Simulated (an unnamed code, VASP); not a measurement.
Two plane-wave programs on Os

```
Os
1.0
     2.81396    0.00000    0.00000
    -1.40698    2.43696    0.00000
     0.00000    0.00000    9.03296
Os
4
Direct
  0.00000 0.00000 0.00000
  0.00000 0.00000 0.50000
  0.33333 0.66667 0.25000
  0.66667 0.33333 0.75000
```

Alike in both runs: task single point; functional PBE; k mesh 15 × 15 × 4; occupations fermi-dirac, width 0.1 eV; no spin polarisation.

|  | VASP | unnamed code |
| --- | --- | --- |
| version | VASP 6.6.1 | unnamed code |
| potentials or method | VASP PAW PBE potentials, release 64 (Os) | plane waves (420 eV) with PAW, scalar-relativistic |
| plane-wave cutoff (eV) | 520 | 420 |
| valence electrons in the cell | 32 | 64 |

|  | VASP | unnamed code | unnamed code less VASP |
| --- | --- | --- | --- |
| pressure (GPa) | -25.6 | -25.1 | +0.47 |
| traceless stress, the component that is largest in VASP (GPa) | 0.16 | 0.18 | +0.025 |

VASP's potentials hold 32 valence electrons a cell and the unnamed code's 64, so a difference there can come from the potentials and not from the codes.

Spin-orbit coupling is off throughout.
